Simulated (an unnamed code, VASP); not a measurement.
## Cd3HgSe4 in VASP and in the unnamed code

File INCAR:

```
SYSTEM = Cd3HgSe4
ALGO = Normal
EDIFF = 1E-6
EDIFFG = -0.01
ENCUT = 600
GGA = PE
IBRION = 2
ISIF = 3
ISMEAR = 0
LASPH = .True.
LCHARG = .False.
LREAL = .False.
LWAVE = .False.
NELM = 80
NSW = 100
PREC = Accurate
SIGMA = 0.01
```

The input KPOINTS:

```
k-points
0
Gamma
  6 6 6
  0 0 0
```

File POSCAR:

```
Cd3HgSe4
1.0
    6.2228092358      0.0000000000      0.0000000000
    0.0000000000      6.2228092358      0.0000000000
    0.0000000000      0.0000000000      6.2228092358
Cd Hg Se
3 1 4
Direct
    0.5000000000      0.0000000000      0.0000000000
    0.0000000000      0.0000000000      0.5000000000
    0.0000000000      0.5000000000      0.0000000000
    0.5000000000      0.5000000000      0.5000000000
    0.7519845934      0.2480154066      0.7519845934
    0.7519845934      0.7519845934      0.2480154066
    0.2480154066      0.2480154066      0.2480154066
    0.2480154066      0.7519845934      0.7519845934
```

Input for the unnamed code:

```yaml
crystal:
  lattice:
    - [6.2228092358, 0.0, 0.0]
    - [0.0, 6.2228092358, 0.0]
    - [0.0, 0.0, 6.2228092358]
  atoms:
    - { symbol: Cd, position: [0.5, 0.0, 0.0] }
    - { symbol: Cd, position: [0.0, 0.0, 0.5] }
    - { symbol: Cd, position: [0.0, 0.5, 0.0] }
    - { symbol: Hg, position: [0.5, 0.5, 0.5] }
    - { symbol: Se, position: [0.7519845934, 0.2480154066, 0.7519845934] }
    - { symbol: Se, position: [0.7519845934, 0.7519845934, 0.2480154066] }
    - { symbol: Se, position: [0.2480154066, 0.2480154066, 0.2480154066] }
    - { symbol: Se, position: [0.2480154066, 0.7519845934, 0.7519845934] }
basis:
  ecutwfc: 420
kpoints:
  mp_grid: { grid: [6, 6, 6] }
hamiltonian:
  xc: pbe
scf:
  occupations: { method: gaussian, width: 0.01 }
output:
  forces: true
  stress: true
  eigenvalues: true
relax:
  adjacent_minimum: "off"
  f_tol: 0.01
  max_steps: 80
  cell: { stress_tol: 0.05 }
```

Alike in both runs: task relaxation of cell and atoms; functional PBE; k mesh 6 × 6 × 6; occupations gaussian, width 0.01 eV; no spin polarisation.

```csv
,VASP,unnamed code
version,VASP 6.6.1,unnamed code
potentials or method,"VASP PAW PBE potentials, release 64 (Cd, Hg, Se)","scalar-relativistic, plane waves, PAW"
plane-wave cutoff (eV),600,420
valence electrons in the cell,72,144
```

VASP gave:

```
gap on the k mesh at the Fermi level, each at its own relaxed structure (eV)  : 0.09
relaxed volume (Å³/atom)                                                      : 30.11
relaxed length of the cell vector where the two differ most in proportion (Å) : 6.222
```

**Question.** Which values does the unnamed code return?

**Answer.** gap on the k mesh at the Fermi level, each at its own relaxed structure (eV): 0.10; relaxed volume (Å³/atom): 29.96; relaxed length of the cell vector where the two differ most in proportion (Å): 6.212.

VASP's potentials hold 72 valence electrons a cell and the unnamed code's 144, so a difference there can come from the potentials and not from the codes.

Spin-orbit coupling is off throughout.

How long it took:

- unnamed code: 138 s of wall time on 1 thread of an Arm Neoverse V2, started by `dft run input.yaml --threads 1 --pin off --max-ram 2560MiB --backend cpu --events-out ev --progress --plain --runs-dir out`.

Each time is that of a single run on a host shared with other jobs, which can slow it. The unnamed code's time covers its whole relaxation, of 4 steps. The unnamed code was a development build. These times show the scale of the cost.
